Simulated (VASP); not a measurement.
# Cu (Im-3m) in VASP: a series of runs

Runs on Cu. Level: PBEsol. Tasks: relaxation of cell and atoms.

All numbers are computed with VASP 6.6.1; they aren't measurements. Logs are shortened: lines on timing, memory, paths and dates and some standing lists are left out, and cuts for length are marked.

## (1) The cell of the first run

The structure is cubic, space group Im-3m (No. 229). The conventional cell has a = 2.870 Å, b = 2.870 Å, c = 2.870 Å, α = 90.00°, β = 90.00°, γ = 90.00°. Within 3.3 Å of Cu (site symmetry m-3m) lie 14 Cu at 2.49 to 2.87 Å.

This isn't the form of Cu at room conditions, which is fcc.

## (2) Relaxation of cell and atoms, PBEsol, target pressure 10 GPa, at which the enthalpy is minimised

File INCAR:

```
SYSTEM = Cu
PREC = Accurate
ENCUT = 600
EDIFF = 1E-7
ISMEAR = -1
SIGMA = 0.05
LREAL = .FALSE.
LASPH = .TRUE.
NELM = 120
ALGO = Normal
ISIF = 3
LWAVE = .FALSE.
LCHARG = .FALSE.
GGA = PS
IBRION = 2
NSW = 80
EDIFFG = -0.02
PSTRESS = 100.0
GGA_COMPAT = .FALSE.
NELMIN = 4
```

File KPOINTS:

```
Automatic mesh
0
G
  11 11 11
  0 0 0
```

File POSCAR:

```
Cu
1.0
    1.4350000000      1.4350000000      1.4350000000
   -1.4350000000      1.4350000000      1.4350000000
   -1.4350000000     -1.4350000000      1.4350000000
Cu
1
Direct
    0.0000000000      0.0000000000      0.0000000000
```

Potentials or basis: VASP PAW PBE potentials, release 64 (Cu).

On the command line:

```bash
$ cat potpaw_PBE.64/Cu/POTCAR > POTCAR
$ mpirun -np 1 vasp_std > vasp.out
```

OUTCAR:

```text
SYSTEM = Cu
   PREC = Accurate
   ENCUT = 600
   EDIFF = 1E-7
   ISMEAR = -1
   LREAL = .FALSE.
   LASPH = .TRUE.
   NELM = 120
   ISIF = 3
   GGA = PS
   IBRION = 2
   NSW = 80
   EDIFFG = -0.02
   PSTRESS = 100.0
   NELMIN = 4

 ion  position               nearest neighbor table
   1  0.000  0.000  0.000-

  LATTYP: Found a body centered cubic cell.
 ALAT       =     2.8700000000

  Lattice vectors:

 A1 = (   1.4350000000,  -1.4350000000,  -1.4350000000)
 A2 = (   1.4350000000,   1.4350000000,   1.4350000000)
 A3 = (  -1.4350000000,  -1.4350000000,   1.4350000000)

Analysis of symmetry for initial positions (statically):
=====================================================================
 Subroutine PRICEL returns:
 Original cell was already a primitive cell.

 Routine SETGRP: Setting up the symmetry group for a
 body centered cubic supercell.

 Subroutine GETGRP returns: Found 48 space group operations
 (whereof 48 operations were pure point group operations)
 out of a pool of 48 trial point group operations.

The static configuration has the point symmetry O_h .

Analysis of symmetry for dynamics (positions and initial velocities):
=====================================================================
 Subroutine PRICEL returns:
 Original cell was already a primitive cell.

 Routine SETGRP: Setting up the symmetry group for a
 body centered cubic supercell.

 Subroutine GETGRP returns: Found 48 space group operations
 (whereof 48 operations were pure point group operations)
 out of a pool of 48 trial point group operations.

The dynamic configuration has the point symmetry O_h .

 Subroutine INISYM returns: Found 48 space group operations
 (whereof 48 operations are pure point group operations),
 and found     1 'primitive' translations

----------------------------------------------------------------------------------------

                                     Primitive cell

  volume of cell :      11.8200

  direct lattice vectors                    reciprocal lattice vectors
     1.435000000  1.435000000  1.435000000     0.348432056  0.000000000  0.348432056
    -1.435000000  1.435000000  1.435000000    -0.348432056  0.348432056  0.000000000
    -1.435000000 -1.435000000  1.435000000     0.000000000 -0.348432056  0.348432056
[... 92 lines left out ...]
   PSTRESS=  100.0 pullay stress
   NELECT =      11.0000    total number of electrons
   NUPDOWN=      -1.0000    fix difference up-down
   EMIN   =  10.00;   EMAX   =-10.00  energy-range for DOS
   EFERMI =   0.00;   METHOD = LEGACY
   ISMEAR =    -1;   SIGMA  =   0.05  broadening in eV -4-tet -1-fermi 0-gaus
   EFERMI_NEDOS =   21; number of points for ismear=-14 and -15
   IALGO  =     38    algorithm
   IMIX   =      4    mixing-type and parameters
     AMIX     =   0.40;   BMIX     =  1.00
     AMIX_MAG =   1.60;   BMIX_MAG =  1.00
  volume/ion in A,a.u.               =      11.82        79.76
  Fermi-wavevector in a.u.,A,eV,Ry     =   1.598333  3.020411 34.758357  2.554667
  Thomas-Fermi vector in A             =   2.695799
   LORBIT       =      0    0 simple, 1 ext, 2 COOP (PROOUT), +10 PAW based schemes
   GGA     = PS    functional components
   LHFCALC =     F    Hartree Fock is set to
   AEXX    =    0.0000 exact exchange contribution
   IVDW    =     0    specifies the selected vdW correction
   LEPSILON=     F    determine dielectric tensor
   LRPA    =     F    only Hartree local field effects (RPA)
 conjugate gradient relaxation of ions
 non-spin polarized calculation
  energy-cutoff  :      600.00
  volume of cell :       11.82
 maximum number of plane-waves:       410
   NGX =  9   NGY =  9   NGZ =  9

--------------------------------------- Ionic step        1  -------------------------------------------

 number of electron      10.9999996 magnetization

 Free energy of the ion-electron system (eV)
  ---------------------------------------------------
  ext. energy  EPLUGINS =         0.00000000
  ---------------------------------------------------
  free energy    TOTEN  =        -4.26989344 eV

  energy without entropy =       -4.26550571  energy(sigma->0) =       -4.26769958

------------------------ aborting loop because EDIFF is reached ----------------------------------------

  FORCE on cell =-STRESS in cart. coord.  units (eV):
  Direction    XX          YY          ZZ          XY          YZ          ZX
  --------------------------------------------------------------------------------------
  -------------------------------------------------------------------------------------
  Total       -0.3806363     -0.3806363     -0.3806363     -0.0000000     -0.0000000     -0.0000000
  in kB      -51.5946934    -51.5946934    -51.5946934     -0.0000000     -0.0000000     -0.0000000
  external PRESSURE =    -151.5946934 kB  Pullay stress =     100.0000000 kB
[... 61 lines left out ...]
--------------------------------------- Ionic step        3  -------------------------------------------

 number of electron      11.0000012 magnetization

 Free energy of the ion-electron system (eV)
  ---------------------------------------------------
  ext. energy  EPLUGINS =         0.00000000
  ---------------------------------------------------
  free energy    TOTEN  =        -4.25967465 eV

  energy without entropy =       -4.25606424  energy(sigma->0) =       -4.25786944

 E-fermi :   8.4813     XC(G=0): -13.4262

 val. band max:        8.3178344554   @ k =   0.4545   0.0909   0.0909
 cond. band min:       8.4818907798   @ k =   0.4545   0.1818   0.0909
 fundamental gap:      0.1640563244
 Fermi energy:         8.4812605823

 k-point     1 :       0.0000    0.0000    0.0000
  band No.  band energies     occupation
      1      -1.5410      2.00000
      2       5.1414      2.00000
      3       5.1414      2.00000
      4       5.1414      2.00000
      5       6.3028      2.00000
      6       6.3028      2.00000
      7      34.4198      0.00000
      8      34.4198      0.00000
      9      34.4198      0.00000
[... 265 lines left out ...]
 k-point    24 :       0.4545    0.1818    0.0909
  band No.  band energies     occupation
      1       3.3341      2.00000
      2       4.6339      2.00000
      3       5.0268      2.00000
      4       6.0418      2.00000
      5       6.7757      2.00000
      6       8.4819      0.99370
      7      15.9633      0.00000
      8      22.1257      0.00000
      9      28.0920      0.00000

 [... further k-points ...]

------------------------ aborting loop because EDIFF is reached ----------------------------------------

  FORCE on cell =-STRESS in cart. coord.  units (eV):
  Direction    XX          YY          ZZ          XY          YZ          ZX
  --------------------------------------------------------------------------------------
  -------------------------------------------------------------------------------------
  Total        0.6599087      0.6599087      0.6599087     -0.0000000      0.0000000      0.0000000
  in kB       97.6848025     97.6848025     97.6848025     -0.0000000      0.0000000      0.0000000
  external PRESSURE =      -2.3151975 kB  Pullay stress =     100.0000000 kB
[... 20 lines left out ...]
  energy  without entropy=       -4.2560642396  energy(sigma->0) =       -4.25786944

  enthalpy is  TOTEN    =        -3.5841256841 eV   P V=        0.6755489622

 reached required accuracy - stopping structural energy minimisation
```

Wall time 29 s (1 thread of Intel Xeon (Emerald Rapids), shared host); peak memory 0.13 GiB.

What came out:

```
Free energy                                                : -4.2597 eV
Relaxed volume                                             : 10.82 Å³/atom
Relaxed cell                                               : a = 2.414 Å, b = 2.414 Å, c = 2.414 Å, α = 70.53°, β = 109.47°, γ = 70.53°
Space group after relaxing (to 0.1 Å)                      : Im-3m (No. 229)
Energy change on relaxing (the run minimises the enthalpy) : +10.2 meV/atom
Ionic steps                                                : 3
Pressure after relaxing                                    : 9.8 GPa
Band gap on the k mesh                                     : zero (an odd number of electrons rules out a gap without spin polarisation)
```

Step by step:
```tsv
step	energy change (eV)	largest force (eV/Å)	pressure (GPa)	volume (Å³)
1	0.0000	0.0000	-5.16	11.82
2	0.1067	0.0000	29.56	10.01
3	0.0102	0.0000	9.77	10.82
```

Final structure:
```
Cu
1.0
     1.39349    1.39349    1.39349
    -1.39349    1.39349    1.39349
    -1.39349   -1.39349    1.39349
Cu
1
Cartesian
  0.0000 0.0000 0.0000
```

Levels at points of the mesh, in eV from the Fermi level:
| k point | band 1 | band 2 | band 3 | band 4 | band 5 | band 6 | band 7 | band 8 | band 9 |
| --- | --- | --- | --- | --- | --- | --- | --- | --- | --- |
| (0.00, 0.00, 0.00) | -10.02 | -3.34 | -3.34 | -3.34 | -2.18 | -2.18 | 25.94 | 25.94 | 25.94 |

Caveat: the cell is relaxed towards a set pressure, so the run minimises the enthalpy, not the energy; the PAW data sets were made with another functional, which shifts forces and pressure a little.

## (3) Relaxation of cell and atoms, PBEsol

File INCAR:

```
SYSTEM = Cu
PREC     = Accurate       ! precision mode
ENCUT    = 600            ! plane-wave cutoff, eV
EDIFF    = 1E-7           ! SCF threshold, eV
ISMEAR   = -1             ! smearing method
SIGMA    = 0.05           ! smearing width, eV
LREAL    = .False.        ! projectors in reciprocal space
LASPH    = .True.         ! aspherical terms in the spheres
NELM     = 120            ! most SCF steps
ALGO     = Normal         ! electronic algorithm
ISIF     = 3              ! what is computed and relaxed
LWAVE    = .False.        ! write WAVECAR
LCHARG   = .False.        ! write CHGCAR
GGA      = PS             ! functional
IBRION   = 2              ! ionic algorithm
NSW      = 80             ! ionic steps
EDIFFG   = -0.02          ! ionic threshold
GGA_COMPAT= .False.      
NELMIN   = 4
```

File KPOINTS:

```
Automatic mesh
0
Gamma
  11 11 11
  0 0 0
```

POSCAR is that of step 2.

Potentials or basis: VASP PAW PBE potentials, release 64 (Cu).

On the command line:

```bash
$ cat potpaw_PBE.64/Cu/POTCAR > POTCAR
$ mpirun -np 1 vasp_std > vasp.out
```

Run time: 18 s. Hardware: 1 thread of Intel Xeon 8481C, shared host; peak memory 0.13 GiB.

It converged, with:

* Free energy: -4.2767 eV
* Relaxed volume: 11.41 Å³/atom
* Relaxed cell: a = 2.457 Å, b = 2.457 Å, c = 2.457 Å, α = 70.53°, β = 109.47°, γ = 70.53°
* Space group after relaxing (to 0.1 Å): Im-3m (No. 229)
* Energy gained by relaxing: 6.8 meV/atom
* Ionic steps: 3
* Pressure after relaxing: 0.0 GPa
* Band gap on the k mesh: zero (an odd number of electrons rules out a gap without spin polarisation)

The path:
```csv
step,energy change (eV),largest force (eV/Å),pressure (GPa),volume (Å³)
1,0.0000,0.0000,-5.16,11.82
2,-0.0043,0.0000,3.50,11.18
3,-0.0068,0.0000,0.00,11.41
```

Final structure:
```xyz
1
Lattice="1.4183 1.4183 1.4183 -1.4183 1.4183 1.4183 -1.4183 -1.4183 1.4183" Properties=species:S:1:pos:R:3 pbc="T T T"
Cu    0.0000    0.0000    0.0000
```

Levels at points of the mesh, in eV from the Fermi level:
| k point | band 4 | band 5 | band 6 | band 7 | band 8 | band 9 |
| --- | --- | --- | --- | --- | --- | --- |
| (0.00, 0.00, 0.00) | -3.15 | -2.08 | -2.08 | 25.43 | 25.43 | 25.43 |

Caveat: the PAW data sets were made with another functional, which shifts forces and pressure a little.

## (4) Relaxation of cell and atoms, PBEsol, target pressure 20 GPa, at which the enthalpy is minimised

File INCAR:

```
ALGO = Normal ; EDIFF = 1E-7
EDIFFG = -0.02 ; ENCUT = 600
GGA = PS ; GGA_COMPAT = False
IBRION = 2 ; ISIF = 3
ISMEAR = -1 ; LASPH = True
LCHARG = False ; LREAL = False
LWAVE = False ; NELM = 120
NELMIN = 4 ; NSW = 80
PREC = Accurate ; PSTRESS = 200.0
SIGMA = 0.05
```

File KPOINTS:

```
k-points
0
Gamma
  11 11 11
```

POSCAR is that of step 3.

Potentials or basis: VASP PAW PBE potentials, release 64 (Cu).

On the command line:

```bash
$ cat potpaw_PBE.64/Cu/POTCAR > POTCAR
$ mpirun -np 1 vasp_std > vasp.out
```

OUTCAR:

```text
EDIFF = 1E-7
   EDIFFG = -0.02
   ENCUT = 600
   GGA = PS
   IBRION = 2
   ISIF = 3
   ISMEAR = -1
   LASPH = True
   LREAL = False
   NELM = 120
   NELMIN = 4
   NSW = 80
   PREC = Accurate
   PSTRESS = 200.0

 ion  position               nearest neighbor table
   1  0.000  0.000  0.000-

  LATTYP: Found a body centered cubic cell.
 ALAT       =     2.8700000000

  Lattice vectors:

 A1 = (   1.4350000000,  -1.4350000000,  -1.4350000000)
 A2 = (   1.4350000000,   1.4350000000,   1.4350000000)
 A3 = (  -1.4350000000,  -1.4350000000,   1.4350000000)

Analysis of symmetry for initial positions (statically):
=====================================================================
 Subroutine PRICEL returns:
 Original cell was already a primitive cell.

[... 209 lines left out ...]
 cond. band min:      11.4545884591   @ k =   0.4545   0.1818   0.0909
 fundamental gap:      0.3847724965
 Fermi energy:        11.4403376384

 k-point     1 :       0.0000    0.0000    0.0000
  band No.  band energies     occupation
      1      -0.3129      2.00000
      2       7.2801      2.00000
      3       7.2801      2.00000
      4       7.2801      2.00000
      5       8.8171      2.00000
      6       8.8171      2.00000
      7      39.1629      0.00000
      8      39.1629      0.00000
      9      39.1629      0.00000
[... 349 lines left out ...]
--------------------------------------- Ionic step        4  -------------------------------------------

 number of electron      11.0000006 magnetization

 Free energy of the ion-electron system (eV)
  ---------------------------------------------------
  ext. energy  EPLUGINS =         0.00000000
  ---------------------------------------------------
  free energy    TOTEN  =        -4.21813267 eV

  energy without entropy =       -4.21469732  energy(sigma->0) =       -4.21641499

 E-fermi :   9.0882     XC(G=0): -13.6882

 val. band max:        8.8777039033   @ k =   0.4545   0.0909   0.0909
 cond. band min:       9.0888223454   @ k =   0.4545   0.1818   0.0909
 fundamental gap:      0.2111184421
 Fermi energy:         9.0881698929

 k-point     1 :       0.0000    0.0000    0.0000
  band No.  band energies     occupation
      1      -1.2992      2.00000
      2       5.5833      2.00000
      3       5.5833      2.00000
      4       5.5833      2.00000
      5       6.8199      2.00000
      6       6.8199      2.00000
      7      35.4326      0.00000
      8      35.4326      0.00000
      9      35.4326      0.00000
[... 308 lines left out ...]
  energy  without entropy=       -4.2146973155  energy(sigma->0) =       -4.21641499

  enthalpy is  TOTEN    =        -2.9240243348 eV   P V=        1.2941083321

 reached required accuracy - stopping structural energy minimisation
```

Run time: 14 s. Hardware: 1 thread of Intel Xeon 8481C, shared host; peak memory 0.13 GiB.

Results:

* Free energy: -4.2181 eV
* Relaxed volume: 10.37 Å³/atom
* Relaxed cell: a = 2.379 Å, b = 2.379 Å, c = 2.379 Å, α = 70.53°, β = 109.47°, γ = 70.53°
* Space group after relaxing (to 0.1 Å): Im-3m (No. 229)
* Energy change on relaxing (the run minimises the enthalpy): +51.8 meV/atom
* Ionic steps: 4
* Pressure after relaxing: 19.8 GPa
* Band gap on the k mesh: zero (an odd number of electrons rules out a gap without spin polarisation)

The path:
```csv
step,energy change (eV),largest force (eV/Å),pressure (GPa),volume (Å³)
1,0.0000,0.0000,-5.16,11.82
2,0.4428,0.0000,73.90,8.92
3,0.0475,0.0000,18.92,10.40
4,0.0518,0.0000,19.81,10.37
```

Final structure:
```xyz
1
Lattice="1.3736 1.3736 1.3736 -1.3736 1.3736 1.3736 -1.3736 -1.3736 1.3736" Properties=species:S:1:pos:R:3 pbc="T T T"
Cu   -2.7472    0.0000    2.7472
```

Caveat: the cell is relaxed towards a set pressure, so the run minimises the enthalpy, not the energy; the PAW data sets were made with another functional, which shifts forces and pressure a little.

## (5) Summary

| cell | gap on the mesh (eV) | pressure (GPa) |
| --- | --- | --- |
| relaxed to 10 GPa | none | 9.8 |
| relaxed | none | 0.0 |
| relaxed to 20 GPa | none | 19.8 |

Alike in all rows: task relaxation of cell and atoms; level PBEsol; potentials or basis VASP PAW PBE potentials, release 64 (Cu); no spin polarisation; k mesh 11 × 11 × 11; cutoff (eV) 600; smearing fermi-dirac 0.05 eV.

Caveats: the PAW data sets were made with another functional, which shifts forces and pressure a little; the cell is relaxed towards a set pressure, so the run minimises the enthalpy, not the energy (at least some runs).

Total energies depend on the potentials used, so only differences within one code and one set of settings carry meaning.

The gap in the log of VASP goes by the Fermi energy; the results here count the filled bands.